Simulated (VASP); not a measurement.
# Cd (P6_3/mmc) in VASP: single point with PBE

Aim: the single point of Cd with PBE.

All numbers are computed with VASP 6.6.1; they aren't measurements. Logs are shortened: lines on timing, memory, paths and dates and some standing lists are left out, and cuts for length are marked.

### Step 1. The cell of the first run

The structure is hexagonal, space group P6_3/mmc (No. 194). The conventional cell has a = 3.665 Å, b = 3.665 Å, c = 5.723 Å, α = 90.00°, β = 90.00°, γ = 120.00°. Within 4.7 Å of Cd (site symmetry -6m2) lie 12 Cd at 3.56 to 3.66 Å.

### Step 2. Single point, PBE (Hg replaced by Cd, lengths x 1.055, strained)

Contents of INCAR:

```
  ALGO = Normal
  EDIFF = 1E-6
  ENCUT = 520
  GGA = PE
  ISIF = 2
  ISMEAR = 0
  LASPH = True
  LCHARG = True
  LELF = True
  LREAL = False
  LVHAR = True
  LWAVE = False
  NBANDS = 19
  NELM = 60
  PREC = Accurate
  SIGMA = 0.1
```

Contents of KPOINTS:

```
k-points
0
Gamma
  6 6 4
```

Contents of POSCAR:

```
Cd
1.0
    3.6648000849      0.0000000000      0.0000000000
   -1.8324000424      3.1738099733      0.0000000000
    0.0000000000      0.0000000000      5.7225191109
Cd
2
Direct
    0.6666666700      0.3333333300      0.7500000000
    0.3333333300      0.6666666700      0.2500000000
```

Potentials or basis: VASP PAW PBE potentials, release 64 (Cd).

Command:

```bash
$ cat potpaw_PBE.64/Cd/POTCAR > POTCAR
$ mpirun -np 1 vasp_std > vasp.out
```

OUTCAR:

```text
EDIFF = 1E-6
   ENCUT = 520
   GGA = PE
   ISIF = 2
   ISMEAR = 0
   LASPH = True
   LREAL = False
   NELM = 60
   PREC = Accurate

 ion  position               nearest neighbor table
   1  0.667  0.333  0.750-   2 3.56   2 3.56   2 3.56   2 3.56   2 3.56   2 3.56
   2  0.333  0.667  0.250-   1 3.56   1 3.56   1 3.56   1 3.56   1 3.56   1 3.56

  LATTYP: Found a hexagonal cell.
 ALAT       =     3.6648000849
 C/A-ratio  =     1.5614819303

  Lattice vectors:

 A1 = (   3.6648000849,   0.0000000000,   0.0000000000)
 A2 = (  -1.8324000424,   3.1738099733,   0.0000000000)
 A3 = (   0.0000000000,   0.0000000000,   5.7225191109)

Analysis of symmetry for initial positions (statically):
=====================================================================
 Subroutine PRICEL returns:
 Original cell was already a primitive cell.

 Routine SETGRP: Setting up the symmetry group for a
 hexagonal supercell.

 Subroutine GETGRP returns: Found 24 space group operations
 (whereof 12 operations were pure point group operations)
 out of a pool of 24 trial point group operations.

The static configuration has the point symmetry D_3d.
 The point group associated with its full space group is D_6h.

Analysis of symmetry for dynamics (positions and initial velocities):
=====================================================================
 Subroutine PRICEL returns:
 Original cell was already a primitive cell.

 Routine SETGRP: Setting up the symmetry group for a
 hexagonal supercell.

 Subroutine GETGRP returns: Found 24 space group operations
 (whereof 12 operations were pure point group operations)
 out of a pool of 24 trial point group operations.

The dynamic configuration has the point symmetry D_3d.
 The point group associated with its full space group is D_6h.

 Subroutine INISYM returns: Found 24 space group operations
 (whereof 12 operations are pure point group operations),
 and found     1 'primitive' translations

----------------------------------------------------------------------------------------

                                     Primitive cell

  volume of cell :      66.5608

  direct lattice vectors                    reciprocal lattice vectors
     3.664800085  0.000000000  0.000000000     0.272866180  0.157539363  0.000000000
[... 76 lines left out ...]
   ISPIN  =      1    spin polarized calculation?
   LNONCOLLINEAR =      F non collinear calculations
   LSORBIT =      F    spin-orbit coupling
   LASPH  =      T    aspherical Exc in radial PAW
   ENCUT  =  520.0 eV  38.22 Ry    6.18 a.u.   6.81  6.81 10.64*2*pi/ulx,y,z
   NELM   =     60;   NELMIN=  2; NELMDL= -5     # of ELM steps
   EDIFF  = 0.1E-05   stopping-criterion for ELM
   LREAL  =      F    real-space projection
   EDIFFG = 0.1E-04   stopping-criterion for IOM
   NSW    =      0    number of steps for IOM
   IBRION =     -1    ionic relax: 0-MD 1-quasi-New 2-CG
   NFREE  =      0    steps in history (QN), initial steepest desc. (CG)
   ISIF   =      2    stress and relaxation
   ISYM   =      2    0-nonsym 1-usesym 2-fastsym
   POTIM  = 0.5000    time-step for ionic-motion
   TEBEG  =    0.0;   TEEND  =   0.0 temperature during run
   PSTRESS=    0.0 pullay stress
   NELECT =      24.0000    total number of electrons
   NUPDOWN=      -1.0000    fix difference up-down
   EMIN   =  10.00;   EMAX   =-10.00  energy-range for DOS
   EFERMI =   0.00;   METHOD = LEGACY
   ISMEAR =     0;   SIGMA  =   0.10  broadening in eV -4-tet -1-fermi 0-gaus
   EFERMI_NEDOS =   21; number of points for ismear=-14 and -15
   IALGO  =     38    algorithm
   IMIX   =      4    mixing-type and parameters
     AMIX     =   0.40;   BMIX     =  1.00
     AMIX_MAG =   1.60;   BMIX_MAG =  1.00
  volume/ion in A,a.u.               =      33.28       224.59
  Fermi-wavevector in a.u.,A,eV,Ry     =   1.165214  2.201936 18.472957  1.357724
  Thomas-Fermi vector in A             =   2.301743
   LORBIT       =      0    0 simple, 1 ext, 2 COOP (PROOUT), +10 PAW based schemes
   GGA     = PE    functional components
   LHFCALC =     F    Hartree Fock is set to
   AEXX    =    0.0000 exact exchange contribution
   IVDW    =     0    specifies the selected vdW correction
   LEPSILON=     F    determine dielectric tensor
   LRPA    =     F    only Hartree local field effects (RPA)
 non-spin polarized calculation
 Gauss-broadening in eV      SIGMA  =   0.10
  energy-cutoff  :      520.00
  volume of cell :       66.56
 maximum number of plane-waves:      1818
 NGX is ok and might be reduce to    28

 number of electron      24.0000003 magnetization

 Free energy of the ion-electron system (eV)
  ---------------------------------------------------
  ext. energy  EPLUGINS =         0.00000000
  ---------------------------------------------------
  free energy    TOTEN  =        -0.96275085 eV

  energy without entropy =       -0.95498863  energy(sigma->0) =       -0.95886974

 E-fermi :   0.2117     XC(G=0):  -8.8968

 val. band max:        0.1791782490   @ k =   0.1667   0.1667   0.0000
 cond. band min:       0.2167996013   @ k =   0.1667   0.0000   0.0000
 fundamental gap:      0.0376213522
 Fermi energy:         0.2117155442

 k-point     1 :       0.0000    0.0000    0.0000
  band No.  band energies     occupation
      1      -8.0378      2.00000
      2      -7.8951      2.00000
      3      -7.8951      2.00000
      4      -7.8859      2.00000
      5      -7.8578      2.00000
      6      -7.8578      2.00000
[... 439 lines left out ...]
      6      -7.7936      2.00000
[... 11 lines left out ...]
     18       9.2921      0.00000
     19      11.9166      0.00000

------------------------ aborting loop because EDIFF is reached ----------------------------------------

  FORCE on cell =-STRESS in cart. coord.  units (eV):
  Direction    XX          YY          ZZ          XY          YZ          ZX
  --------------------------------------------------------------------------------------
  -------------------------------------------------------------------------------------
  Total       -1.2891568     -1.2891568     -1.6365717     -0.0000000      0.0000000      0.0000000
  in kB      -31.0311503    -31.0311503    -39.3937346     -0.0000000      0.0000000      0.0000000
  external PRESSURE =     -33.8186784 kB  Pullay stress =       0.0000000 kB

 VOLUME and BASIS-vectors are now :
 -----------------------------------------------------------------------------
  energy-cutoff  :      520.00
  volume of cell :       66.56
      direct lattice vectors                 reciprocal lattice vectors
     3.664800085  0.000000000  0.000000000     0.272866180  0.157539363  0.000000000
    -1.832400042  3.173809973  0.000000000     0.000000000  0.315078725  0.000000000
     0.000000000  0.000000000  5.722519111     0.000000000  0.000000000  0.174748215

 POSITION                                       TOTAL-FORCE (eV/Angst)
 -----------------------------------------------------------------------------------
      1.83240      1.05794      4.29189        -0.000000      0.000000      0.000000
     -0.00000      2.11587      1.43063         0.000000     -0.000000      0.000000
 -----------------------------------------------------------------------------------
    total drift:                               -0.000003      0.000001     -0.000000

  FREE ENERGIE OF THE ION-ELECTRON SYSTEM (eV)
  ---------------------------------------------------
  free  energy   TOTEN  =        -0.9627508506 eV

  energy  without entropy=       -0.9549886274  energy(sigma->0) =       -0.95886974
```

OSZICAR:

```text
N       E                     dE             d eps       ncg     rms          rms(c)
DAV:   1     0.160245586172E+03    0.16025E+03   -0.12188E+04   798   0.116E+03
DAV:   2     0.338254354239E+01   -0.15686E+03   -0.15195E+03   837   0.308E+02
DAV:   3    -0.971632405956E+00   -0.43542E+01   -0.43451E+01   916   0.559E+01
DAV:   4    -0.979825516588E+00   -0.81931E-02   -0.81927E-02   846   0.250E+00
DAV:   5    -0.979858549333E+00   -0.33033E-04   -0.33033E-04   868   0.141E-01    0.150E+00
DAV:   6    -0.960129230446E+00    0.19729E-01   -0.68668E-02   861   0.246E+00    0.140E+00
DAV:   7    -0.961238487661E+00   -0.11093E-02   -0.69968E-03   816   0.613E-01    0.776E-01
DAV:   8    -0.962615851575E+00   -0.13774E-02   -0.23188E-03   832   0.460E-01    0.572E-02
DAV:   9    -0.962746396309E+00   -0.13054E-03   -0.12176E-04   851   0.775E-02    0.112E-02
DAV:  10    -0.962750870134E+00   -0.44738E-05   -0.55326E-06   681   0.204E-02    0.142E-03
DAV:  11    -0.962750850581E+00    0.19553E-07   -0.22884E-07   509   0.300E-03
   1 F= -.96275085E+00 E0= -.95886974E+00  d E =-.776222E-02
```

It took 36 s on 1 thread of Oxide Virtual Turin-like, shared host; peak memory 0.15 GiB.

Results:

| Property | Result |
| --- | --- |
| Free energy | -0.9628 eV |
| Pressure | -3.4 GPa |
| Band gap on the k mesh | zero (bands 12 and 13 overlap by 0.78 eV) |

Stress tensor (GPa, compression positive):
```
-3.10  0.00  0.00
 0.00 -3.10  0.00
 0.00  0.00 -3.94
```

Levels at points of the mesh, in eV from the Fermi level:
```
           k point  band 9  band 10  band 11  band 12  band 13  band 14  band 15  band 16
(0.00, 0.00, 0.00)   -7.82    -7.82    -5.97    -1.09    -0.53     8.84     8.84    10.47
(0.50, 0.00, 0.00)   -7.81    -7.79    -2.14    -1.50     2.48     2.84     3.07     4.87
(0.00, 0.00, 0.50)   -7.89    -7.89    -4.71    -4.71     5.47     5.47     9.77     9.77
(0.50, 0.00, 0.50)   -7.82    -7.82    -0.98    -0.98    -0.07    -0.07     6.78     6.78
```

Caveat: the cell differs from its parent crystal (Hg replaced by Cd, lengths x 1.055, strained); the cell stands under tension.

The gap in the log of VASP goes by the Fermi energy; the results here count the filled bands.